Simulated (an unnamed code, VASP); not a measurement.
**Ni: VASP beside the unnamed code**

Contents of INCAR:

```
PREC = Accurate
ENCUT = 600
EDIFF = 1E-7
ISMEAR = -1
SIGMA = 0.1
LREAL = False
LASPH = True
NELM = 80
ALGO = Normal
ISIF = 3
LWAVE = False
LCHARG = False
GGA = RE
IBRION = 2
NSW = 80
EDIFFG = -0.01
```

Contents of KPOINTS:

```
regular mesh
0
Gamma
  11 11 11
```

Contents of POSCAR:

```
Ni
1.0
    0.0000000000      2.4534603088      2.4534603088
    2.4534603088      0.0000000000      2.4534603088
    2.4534603088      2.4534603088      0.0000000000
Ni
2
Direct
    0.1250000000      0.1250000000      0.1250000000
    0.8750000000      0.8750000000      0.8750000000
```

Input for the unnamed code:

```yaml
crystal:
  lattice:
    - [0.0, 2.4534603088, 2.4534603088]
    - [2.4534603088, 0.0, 2.4534603088]
    - [2.4534603088, 2.4534603088, 0.0]
  atoms:
    - { symbol: Ni, position: [0.125, 0.125, 0.125] }
    - { symbol: Ni, position: [0.875, 0.875, 0.875] }
hamiltonian:
  xc: revpbe
  pseudopotentials:
    kind: paw
    paw:
      Ni: "pseudopotentials/Ni.paw"
basis:
  ecutwfc: 420
  fft_grid_basis: typed
kpoints:
  mp_grid: { grid: [11, 11, 11], shift: [0, 0, 0] }
magnetization:
  spin_polarized: false
scf:
  occupations: { method: fermi_dirac, width: 0.1 }
relax:
  max_steps: 60
  f_tol: 0.01
  cell: {}
output:
  write_density: true
  write_potential: true
  elf: true
  volumetric_format: npy
```

Alike in both runs: task relaxation of cell and atoms; functional revPBE; k mesh 11 × 11 × 11; occupations fermi-dirac, width 0.1 eV; no spin polarisation.

|  | VASP | unnamed code |
| --- | --- | --- |
| version | VASP 6.6.1 | unnamed code |
| potentials or method | VASP PAW PBE potentials, release 64 (Ni), cutoff 600 eV | plane waves (420 eV) with PAW, scalar-relativistic |
| valence electrons in the cell | 20 | 36 |

|  | VASP | unnamed code | unnamed code less VASP |
| --- | --- | --- | --- |
| relaxed volume (Å³/atom) | 17.01 | 17.00 | -0.005 |
| relaxed cell length with the largest relative difference (Å) | 3.637 | 3.636 | -0.0004 |

VASP's potentials were made for PBE, not for revPBE. VASP's potentials hold 20 valence electrons a cell and the unnamed code's 36, so a difference there can come from the potentials and not from the codes.

Noted on VASP's run: the volume moved by over 15 %.
